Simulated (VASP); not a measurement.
# SnO2 (P-3m1) in VASP: a series of runs

SnO2 is run at these levels: PBE+D3(BJ); tasks: relaxation of shape and atoms at fixed volume.

All numbers are computed with VASP 6.6.1; they aren't measurements. Logs are shortened: lines on timing, memory, paths and dates and some standing lists are left out, and cuts for length are marked.

**1. The cell of the first run**

Symmetry: P-3m1, No. 164, trigonal system. Conventional cell: a = 3.160 Å, b = 3.160 Å, c = 4.188 Å, α = 90.00°, β = 90.00°, γ = 120.00°. Sn (site symmetry -3m) has 6 O at 2.08 Å within 2.8 Å. O (site symmetry 3m) has 3 Sn at 2.08 Å and 6 O at 2.70 to 2.86 Å within 2.9 Å.

**2. Relaxation of shape and atoms at fixed volume, PBE+D3(BJ) (12.07 Å³/atom)**

File INCAR:

```
SYSTEM = SnO2
  ALGO = Normal
  EDIFF = 1E-6
  EDIFFG = -0.01
  ENCUT = 600
  GGA = PE
  IBRION = 2
  ISIF = 4
  ISMEAR = 0
  IVDW = 12
  LASPH = .True.
  LCHARG = .False.
  LREAL = .False.
  LWAVE = .False.
  NELM = 60
  NSW = 50
  PREC = Accurate
  SIGMA = 0.02
```

File KPOINTS:

```
k-points
0
Gamma
  12 12 6
  0 0 0
```

File POSCAR:

```
SnO2
1.0
    3.1600236955      0.0000000000      0.0000000000
   -1.5800118478      2.7366607969      0.0000000000
    0.0000000000      0.0000000000      4.1884721690
Sn O
1 2
Direct
    0.0000000000      0.0000000000      0.5000000000
    0.3333333333      0.6666666667      0.7376085625
    0.6666666667      0.3333333333      0.2623914375
```

Potentials or basis: VASP PAW PBE potentials, release 64 (Sn_d, O).

On the command line:

```
$ cat potpaw_PBE.64/Sn_d/POTCAR potpaw_PBE.64/O/POTCAR > POTCAR
$ mpirun -np 1 vasp_std > vasp.out
```

OUTCAR:

```text
SYSTEM = SnO2
   EDIFF = 1E-6
   EDIFFG = -0.01
   ENCUT = 600
   GGA = PE
   IBRION = 2
   ISIF = 4
   ISMEAR = 0
   IVDW = 12
   LASPH = .True.
   LREAL = .False.
   NELM = 60
   NSW = 50
   PREC = Accurate
 IVDW          = 12

 ion  position               nearest neighbor table
   1  0.000  0.000  0.500-   2 2.08   3 2.08   3 2.08   2 2.08   3 2.08   2 2.08
   2  0.333  0.667  0.738-   1 2.08   1 2.08   1 2.08
   3  0.667  0.333  0.262-   1 2.08   1 2.08   1 2.08

  LATTYP: Found a hexagonal cell.
 ALAT       =     3.1600236955
 C/A-ratio  =     1.3254559372

  Lattice vectors:

 A1 = (   3.1600236955,   0.0000000000,   0.0000000000)
 A2 = (  -1.5800118478,   2.7366607969,   0.0000000000)
 A3 = (   0.0000000000,   0.0000000000,   4.1884721690)

Analysis of symmetry for initial positions (statically):
=====================================================================
 Subroutine PRICEL returns:
 Original cell was already a primitive cell.

 Routine SETGRP: Setting up the symmetry group for a
 hexagonal supercell.

 Subroutine GETGRP returns: Found 12 space group operations
 (whereof 12 operations were pure point group operations)
 out of a pool of 24 trial point group operations.

The static configuration has the point symmetry D_3d.

Analysis of symmetry for dynamics (positions and initial velocities):
=====================================================================
 Subroutine PRICEL returns:
 Original cell was already a primitive cell.

 Routine SETGRP: Setting up the symmetry group for a
 hexagonal supercell.

 Subroutine GETGRP returns: Found 12 space group operations
 (whereof 12 operations were pure point group operations)
 out of a pool of 24 trial point group operations.

The dynamic configuration has the point symmetry D_3d.

 Subroutine INISYM returns: Found 12 space group operations
 (whereof 12 operations are pure point group operations),
 and found     1 'primitive' translations

----------------------------------------------------------------------------------------

                                     Primitive cell

  volume of cell :      36.2215

  direct lattice vectors                    reciprocal lattice vectors
     3.160023696  0.000000000  0.000000000     0.316453323  0.182704411  0.000000000
    -1.580011848  2.736660797  0.000000000     0.000000000  0.365408823  0.000000000
     0.000000000  0.000000000  4.188472169     0.000000000  0.000000000  0.238750542

  length of vectors
     3.160023696  3.160023696  4.188472169     0.365408823  0.365408823  0.238750542

  position of ions in fractional coordinates (direct lattice)
     0.000000000  0.000000000  0.500000000
     0.333333333  0.666666667  0.737608563
     0.666666667  0.333333333  0.262391437

  ion indices of the primitive-cell ions
   primitive index   ion index
                 1           1
                 2           2
                 3           3

----------------------------------------------------------------------------------------

 KPOINTS: k-points

Automatic generation of k-mesh.
 Grid dimensions read from file:
 generate k-points for:   12   12    6

 Generating k-lattice:

  Cartesian coordinates                     Fractional coordinates (reciprocal lattice)
     0.026371110  0.015225368  0.000000000     0.083333333  0.000000000  0.000000000
     0.000000000  0.030450735  0.000000000     0.000000000  0.083333333  0.000000000
     0.000000000  0.000000000  0.039791757     0.000000000  0.000000000  0.166666667

  Length of vectors
     0.030450735  0.030450735  0.039791757

  Shift w.r.t. Gamma in fractional coordinates (k-lattice)
     0.000000000  0.000000000  0.000000000

 Subroutine IBZKPT returns following result:
 ===========================================

 Found    100 irreducible k-points:

 Following reciprocal coordinates:
            Coordinates               Weight
  0.000000  0.000000  0.000000      1.000000
  0.083333 -0.000000  0.000000      6.000000
  0.166667 -0.000000  0.000000      6.000000
  0.250000  0.000000  0.000000      6.000000
  0.333333 -0.000000  0.000000      6.000000
  0.416667 -0.000000  0.000000      6.000000
[... 16 lines left out ...]
  0.166667 -0.000000  0.166667      6.000000
  0.000000  0.166667  0.166667      6.000000
 [... further k-points ...]
   k-points           NKPTS =    100   k-points in BZ     NKDIM =    100   number of bands    NBANDS=     17
   number of dos      NEDOS =    301   number of ions     NIONS =      3
   total plane-waves  NPLWV =  28224
   dimension x,y,z NGX =    28 NGY =   28 NGZ =   36
   dimension x,y,z NGXF=    56 NGYF=   56 NGZF=   72
   ions per type =               1   2
   NGX,Y,Z   is equivalent  to a cutoff of  14.73, 14.73, 14.29 a.u.
   NGXF,Y,Z  is equivalent  to a cutoff of  29.46, 29.46, 28.58 a.u.
 SYSTEM =  SnO2
   PREC   = accura    normal or accurate (medium, high low for compatibility)
   ISTART =      0    job   : 0-new  1-cont  2-samecut
   ICHARG =      2    charge: 1-file 2-atom 10-const
   ISPIN  =      1    spin polarized calculation?
   LNONCOLLINEAR =      F non collinear calculations
   LSORBIT =      F    spin-orbit coupling
   LASPH  =      T    aspherical Exc in radial PAW
   ENCUT  =  600.0 eV  44.10 Ry    6.64 a.u.   6.31  6.31  8.37*2*pi/ulx,y,z
   NELM   =     60;   NELMIN=  2; NELMDL= -5     # of ELM steps
   EDIFF  = 0.1E-05   stopping-criterion for ELM
   LREAL  =      F    real-space projection
   EDIFFG = -.1E-01   stopping-criterion for IOM
   NSW    =     50    number of steps for IOM
   IBRION =      2    ionic relax: 0-MD 1-quasi-New 2-CG
   NFREE  =      1    steps in history (QN), initial steepest desc. (CG)
   ISIF   =      4    stress and relaxation
   ISYM   =      2    0-nonsym 1-usesym 2-fastsym
   POTIM  = 0.5000    time-step for ionic-motion
   TEBEG  =    0.0;   TEEND  =   0.0 temperature during run
   PSTRESS=    0.0 pullay stress
   NELECT =      26.0000    total number of electrons
   NUPDOWN=      -1.0000    fix difference up-down
   EMIN   =  10.00;   EMAX   =-10.00  energy-range for DOS
   EFERMI =   0.00;   METHOD = LEGACY
   ISMEAR =     0;   SIGMA  =   0.02  broadening in eV -4-tet -1-fermi 0-gaus
   EFERMI_NEDOS =   21; number of points for ismear=-14 and -15
   IALGO  =     38    algorithm
   IMIX   =      4    mixing-type and parameters
     AMIX     =   0.40;   BMIX     =  1.00
     AMIX_MAG =   1.60;   BMIX_MAG =  1.00
  volume/ion in A,a.u.               =      12.07        81.48
  Fermi-wavevector in a.u.,A,eV,Ry     =   1.465808  2.769975 29.233367  2.148592
  Thomas-Fermi vector in A             =   2.581620
   LORBIT       =      0    0 simple, 1 ext, 2 COOP (PROOUT), +10 PAW based schemes
   GGA     = PE    functional components
   LHFCALC =     F    Hartree Fock is set to
   AEXX    =    0.0000 exact exchange contribution
   IVDW    =    12    specifies the selected vdW correction
   LEPSILON=     F    determine dielectric tensor
   LRPA    =     F    only Hartree local field effects (RPA)
 conjugate gradient relaxation of ions
 non-spin polarized calculation
 Gauss-broadening in eV      SIGMA  =   0.02
  energy-cutoff  :      600.00
  volume of cell :       36.22
 maximum number of plane-waves:      1229
 NGX is ok and might be reduce to    28

--------------------------------------- Ionic step        1  -------------------------------------------

 number of electron      26.0000004 magnetization

 Free energy of the ion-electron system (eV)
  ---------------------------------------------------
  ext. energy  EPLUGINS =         0.00000000
  ---------------------------------------------------
  free energy    TOTEN  =       -17.94114286 eV

  energy without entropy =      -17.94114286  energy(sigma->0) =      -17.94114286

------------------------ aborting loop because EDIFF is reached ----------------------------------------

 Edisp (eV)   -0.65435

 E8    (eV) :    -0.2613

  FORCE on cell =-STRESS in cart. coord.  units (eV):
  Direction    XX          YY          ZZ          XY          YZ          ZX
  --------------------------------------------------------------------------------------
  -------------------------------------------------------------------------------------
  Total       3.03610     3.03610     2.10450    -0.00000     0.00000     0.00000
  in kB     134.29486   134.29486    93.08796    -0.00000     0.00000     0.00000
  external pressure =      120.56 kB  Pullay stress =        0.00 kB

 VOLUME and BASIS-vectors are now :
 -----------------------------------------------------------------------------
  energy-cutoff  :      600.00
  volume of cell :       36.22
      direct lattice vectors                 reciprocal lattice vectors
     3.160023696  0.000000000  0.000000000     0.316453323  0.182704411  0.000000000
    -1.580011848  2.736660797  0.000000000     0.000000000  0.365408823  0.000000000
     0.000000000  0.000000000  4.188472169     0.000000000  0.000000000  0.238750542
[... 165 lines left out ...]
 POSITION                                       TOTAL-FORCE (eV/Angst)
 -----------------------------------------------------------------------------------
     -0.00000      0.00000      2.05650         0.000000     -0.000000      0.000000
     -0.00000      1.84110      3.06236         0.000000     -0.000000     -0.015418
      1.59444      0.92055      1.05063        -0.000000      0.000000      0.015418
 -----------------------------------------------------------------------------------
    total drift:                                0.000000     -0.000000      0.000000

  FREE ENERGIE OF THE ION-ELECTRON SYSTEM (eV)
  ---------------------------------------------------
  free  energy   TOTEN  =       -18.6161807826 eV

  energy  without entropy=      -18.6161807826  energy(sigma->0) =      -18.61618078

--------------------------------------- Ionic step        6  -------------------------------------------

 number of electron      26.0000010 magnetization

 Free energy of the ion-electron system (eV)
  ---------------------------------------------------
  ext. energy  EPLUGINS =         0.00000000
  ---------------------------------------------------
  free energy    TOTEN  =       -17.96013422 eV

  energy without entropy =      -17.96013422  energy(sigma->0) =      -17.96013422

 E-fermi :   6.0927     XC(G=0): -11.2147

 val. band max:        5.9859461427   @ k =   0.0000   0.0000   0.0000
 cond. band min:       7.4179330096   @ k =   0.0000   0.0000   0.0000
 fundamental gap:      1.4319868669
 Fermi energy:         6.0927231913

 k-point     1 :       0.0000    0.0000    0.0000
  band No.  band energies     occupation
      1     -14.5159      2.00000
      2     -14.2255      2.00000
      3     -14.2255      2.00000
      4     -14.0131      2.00000
      5     -14.0131      2.00000
      6     -12.7736      2.00000
[... 9 lines left out ...]
     16      17.0540      0.00000
     17      17.0540      0.00000
[... 441 lines left out ...]
 k-point    24 :       0.0000    0.1667    0.1667
  band No.  band energies     occupation
      1     -14.5164      2.00000
      2     -14.3391      2.00000
      3     -14.1694      2.00000
      4     -14.0597      2.00000
      5     -14.0100      2.00000
      6     -12.4751      2.00000
[... 9 lines left out ...]
     16      15.6384      0.00000
     17      17.7137      0.00000

 [... further k-points ...]

------------------------ aborting loop because EDIFF is reached ----------------------------------------

 Edisp (eV)   -0.65609

 E8    (eV) :    -0.2623

  FORCE on cell =-STRESS in cart. coord.  units (eV):
  Direction    XX          YY          ZZ          XY          YZ          ZX
  --------------------------------------------------------------------------------------
  -------------------------------------------------------------------------------------
  Total       1.66007     1.66007     1.68243    -0.00000     0.00000     0.00000
  in kB      73.42959    73.42959    74.41833    -0.00000     0.00000     0.00000
  external pressure =       73.76 kB  Pullay stress =        0.00 kB

 VOLUME and BASIS-vectors are now :
 -----------------------------------------------------------------------------
  energy-cutoff  :      600.00
  volume of cell :       36.22
      direct lattice vectors                 reciprocal lattice vectors
     3.191442947 -0.000000000  0.000000000     0.313337890  0.180905715  0.000000000
    -1.595721473  2.763870667  0.000000000     0.000000000  0.361811431 -0.000000000
    -0.000000000  0.000000000  4.106408427    -0.000000000 -0.000000000  0.243521807

 POSITION                                       TOTAL-FORCE (eV/Angst)
 -----------------------------------------------------------------------------------
     -0.00000      0.00000      2.05320         0.000000     -0.000000     -0.000000
     -0.00000      1.84258      3.05631        -0.000000      0.000000      0.005421
      1.59572      0.92129      1.05010         0.000000     -0.000000     -0.005421
 -----------------------------------------------------------------------------------
    total drift:                                0.000000     -0.000000      0.000000

  FREE ENERGIE OF THE ION-ELECTRON SYSTEM (eV)
  ---------------------------------------------------
  free  energy   TOTEN  =       -18.6162213975 eV

  energy  without entropy=      -18.6162213975  energy(sigma->0) =      -18.61622140

 reached required accuracy - stopping structural energy minimisation
```

Wall time 3.4 min (1 thread of Oxide Virtual Turin-like, shared host); peak memory 0.2 GiB.

What came out:

```yaml
Free_energy: -18.6162 eV
Energy_gained_by_relaxing: 6.9 meV/atom
Ionic_steps: 6
Pressure_after_relaxing: 7.4 GPa
Largest_force_after_relaxing: 0.005 eV/Å
Band_gap_on_the_k_mesh: 1.43 eV
Dispersion_energy_per_atom: -0.219 eV
```

Forces in eV/Å, atoms in the order of the input:
```
Sn   0.000  0.000  0.000
O    0.000  0.000  0.005
O    0.000  0.000 -0.005
```

The path:
```tsv
step	energy change (eV)	largest force (eV/Å)	pressure (GPa)	volume (Å³)
1	0.0000	0.4299	12.06	36.22
2	-0.0179	0.1051	9.01	36.22
3	-0.0201	0.0670	7.40	36.22
4	-0.0201	0.0559	7.50	36.22
5	-0.0207	0.0154	7.43	36.22
6	-0.0207	0.0054	7.38	36.22
```

Final structure:
```
Sn O
1.0
     3.19144    0.00000    0.00000
    -1.59572    2.76387    0.00000
     0.00000    0.00000    4.10641
Sn O
1 2
Direct
  0.00000 0.00000 0.50000
  0.33333 0.66667 0.74428
  0.66667 0.33333 0.25572
```

Caveat: spin-orbit coupling is left out, which moves the levels of the heavy elements.

[end of part 1 of 2]
